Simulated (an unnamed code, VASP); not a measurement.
# One calculation of MnPdC6N6, two programs

INCAR

```
SYSTEM = MnPdC6N6
PREC     = Accurate       ! precision mode
ENCUT    = 700            ! plane-wave cutoff, eV
EDIFF    = 1E-6           ! SCF threshold, eV
ISMEAR   = 0              ! smearing method
SIGMA    = 0.1            ! smearing width, eV
LREAL    = .False.        ! projectors in reciprocal space
LASPH    = .True.         ! aspherical terms in the spheres
NELM     = 200            ! most SCF steps
ALGO     = Normal         ! electronic algorithm
ISIF     = 2              ! what is computed and relaxed
LWAVE    = .False.        ! write WAVECAR
LCHARG   = .True.         ! write CHGCAR
ISPIN    = 2              ! spin polarisation
MAGMOM   = 4 0 0 0 0 0 0 0 0 0 0 0 0 0 ! initial moments
LORBIT   = 11             ! projections on sites
LMAXMIX  = 4              ! l up to which the mixer works
GGA      = PE             ! functional
LELF     = .True.         ! ELF
LVHAR    = .True.       
NBANDS   = 60             ! bands
GGA_COMPAT= .False.
```

File KPOINTS:

```
Automatic mesh
0
Gamma
  4 4 4
  0 0 0
```

File POSCAR:

```
MnPdC6N6
1.0
    0.0000000000      5.1380000000      5.1380000000
    5.1380000000      0.0000000000      5.1380000000
    5.1380000000      5.1380000000      0.0000000000
Mn Pd C N
1 1 6 6
Direct
    0.0000000000      0.0000000000      0.0000000000
    0.5000000000      0.5000000000      0.5000000000
    0.8114052200      0.1885947800      0.1885947800
    0.1885947800      0.8114052200      0.1885947800
    0.1885947800      0.1885947800      0.8114052200
    0.1885947800      0.8114052200      0.8114052200
    0.8114052200      0.1885947800      0.8114052200
    0.8114052200      0.8114052200      0.1885947800
    0.6975476800      0.3024523200      0.3024523200
    0.3024523200      0.6975476800      0.3024523200
    0.3024523200      0.3024523200      0.6975476800
    0.3024523200      0.6975476800      0.6975476800
    0.6975476800      0.3024523200      0.6975476800
    0.6975476800      0.6975476800      0.3024523200
```

Input for the unnamed code:

```yaml
crystal:
  lattice:
    - [0.0, 5.138, 5.138]
    - [5.138, 0.0, 5.138]
    - [5.138, 5.138, 0.0]
  atoms:
    - { symbol: Mn, position: [0.0, 0.0, 0.0], spin: 4.0 }
    - { symbol: Pd, position: [0.5, 0.5, 0.5] }
    - { symbol: C, position: [0.81140522, 0.18859478, 0.18859478] }
    - { symbol: C, position: [0.18859478, 0.81140522, 0.18859478] }
    - { symbol: C, position: [0.18859478, 0.18859478, 0.81140522] }
    - { symbol: C, position: [0.18859478, 0.81140522, 0.81140522] }
    - { symbol: C, position: [0.81140522, 0.18859478, 0.81140522] }
    - { symbol: C, position: [0.81140522, 0.81140522, 0.18859478] }
    - { symbol: "N", position: [0.69754768, 0.30245232, 0.30245232] }
    - { symbol: "N", position: [0.30245232, 0.69754768, 0.30245232] }
    - { symbol: "N", position: [0.30245232, 0.30245232, 0.69754768] }
    - { symbol: "N", position: [0.30245232, 0.69754768, 0.69754768] }
    - { symbol: "N", position: [0.69754768, 0.30245232, 0.69754768] }
    - { symbol: "N", position: [0.69754768, 0.69754768, 0.30245232] }
basis:
  ecutwfc: 420
kpoints:
  mp_grid: { grid: [4, 4, 4] }
hamiltonian:
  xc: pbe
scf:
  occupations: { method: gaussian, width: 0.1 }
  lower_state_search: "off"
output:
  forces: true
  stress: true
  eigenvalues: true
  populations: true
magnetization:
  spin_polarized: true
```

Alike in both runs: task single point; functional PBE; k mesh 4 × 4 × 4; occupations gaussian, width 0.1 eV; collinear spin.

|  | VASP | unnamed code |
| --- | --- | --- |
| version | VASP 6.6.1 | unnamed code |
| potentials or method | VASP PAW PBE potentials, release 64 (Mn_sv, Pd_sv_GW, C, N) | scalar-relativistic, plane waves, PAW |
| plane-wave cutoff (eV) | 700 | 420 |
| valence electrons in the cell | 87 | 87 |

VASP gave:

```
gap on the k mesh at the Fermi level (eV)                     : none
pressure (GPa)                                                : -0.2
rms of the force components (eV/Å)                            : 0.121
net moment per atom (μB)                                      : 0.15
size of the moment on the site where the two differ most (μB) : 1.34
```

Question: Which values does the unnamed code return?

Answer: gap on the k mesh at the Fermi level (eV): none; pressure (GPa): -0.3; rms of the force components (eV/Å): 0.119; net moment per atom (μB): 0.15; size of the moment on the site where the two differ most (μB): 1.22.

Site moments also hang on the region over which each program counts them. Atom by atom the forces differ by 0.202 eV/Å (rms over components). A gap of «none» marks a metal or a gap that the smearing closes. One of these differences is far larger than is usual between the two programs; its cause wasn't traced.

Noted on VASP's run: the standard files for N, O and F lose accuracy on very short bonds.

How long it took:

- unnamed code: 28 s of wall time on 1 thread of an Intel Xeon 6975P-C (Granite Rapids), started by `dft run input.yaml --threads 1 --pin off --max-ram 2560MiB --backend cpu --events-out ev --progress --plain --runs-dir out`.

Each time is that of a single run on a shared host, so it is rough. A run may also have computed things that aren't shown. The unnamed code was a development build.
